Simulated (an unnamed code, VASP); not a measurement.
Two plane-wave programs on ZrTa3

```
Zr Ta
1.0
    -1.95302    1.95302    4.36259
     1.95302   -1.95302    4.36259
     1.95302    1.95302   -4.36259
Zr Ta
1 3
Direct
  0.00000 0.00000 0.00000
  0.50000 0.50000 0.00000
  0.25000 0.75000 0.50000
  0.75000 0.25000 0.50000
```

Alike in both runs: task relaxation of cell and atoms; functional PBE; k mesh 6 × 6 × 6; occupations gaussian, width 0.1 eV; no spin polarisation.

|  | VASP | unnamed code |
| --- | --- | --- |
| version | VASP 6.6.1 | unnamed code |
| potentials or method | VASP PAW PBE potentials, release 64 (Zr_sv, Ta_pv), cutoff 600 eV | scalar-relativistic, plane waves, PAW |
| valence electrons in the cell | 45 | 51 |

```csv
,VASP,unnamed code,unnamed code less VASP
"gap on the k mesh at the Fermi level, each at its own relaxed structure (eV)",none,none,-
relaxed volume (Å³/atom),19.51,19.49,-0.014
relaxed length of the cell vector where the two differ most in proportion (Å),5.585,5.585,-0.0006
```

A gap of «none» marks a metal or a gap that the smearing closes. VASP's potentials hold 45 valence electrons a cell and the unnamed code's 51, so a difference there can come from the potentials and not from the codes.

The k mesh is coarse, so the values compare programs but aren't converged. Neither program's run includes spin-orbit coupling. Noted on VASP's run: the volume moved by over 15 %.

Cost of the runs:

- unnamed code: 28 s of wall time on 1 thread of an Arm Neoverse V2, started by `dft run input.yaml --threads 1 --pin off --max-ram 2560MiB --backend cpu --events-out ev --progress --plain --runs-dir out`.

Each run was timed once on a host shared with other jobs, which can slow it. The unnamed code's time covers its whole relaxation, of 7 steps. The unnamed code was a development build.
